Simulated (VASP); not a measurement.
The system is PbS.

```
Pb S
1.0
     0.00000    2.96575    2.96575
     2.96575    0.00000    2.96575
     2.96575    2.96575    0.00000
Pb S
1 1
Direct
  0.00000 0.00000 0.00000
  0.50000 0.50000 0.50000
```

| Item | Value |
| --- | --- |
| Program | VASP 6.6.1 |
| Task | relaxation of cell and atoms |
| Functional | LDA |
| Potentials or basis | VASP PAW LDA potentials, release 64 (Pb_d, S) |
| Cutoff | 500 eV |
| k mesh | 10 × 10 × 10 |
| Occupations | gaussian, width 0.02 eV |
| Spin | no spin polarisation |

At the start: pressure -2.5 GPa; volume 26.09 Å³/atom.

**Question.** Where does the relaxation end?

**Answer.** Over 3 steps the energy falls by 8.9 meV/atom and the volume is 24.99 Å³/atom (-4.2 %); space group Fm-3m (No. 225, to 0.1 Å) before and after.

The path:
```tsv
step	energy change (eV)	largest force (eV/Å)	pressure (GPa)	volume (Å³)
1	0.0000	0.0000	-2.54	52.17
2	-0.0147	0.0000	1.12	49.12
3	-0.0178	0.0000	0.01	49.98
```

Final structure:
```
Pb S
1.0
     0.00000    2.92371    2.92371
     2.92371    0.00000    2.92371
     2.92371    2.92371    0.00000
Pb S
1 1
Direct
  0.00000 0.00000 0.00000
  0.50000 0.50000 0.50000
```

Timing: the LDA cell relaxation behind this (2 atoms in its input) needed 26 s of wall time on one MPI rank of Intel Xeon (Emerald Rapids). Launch command: `mpirun -np 1 vasp_std > vasp.out`. The host was shared, so the time is rough.
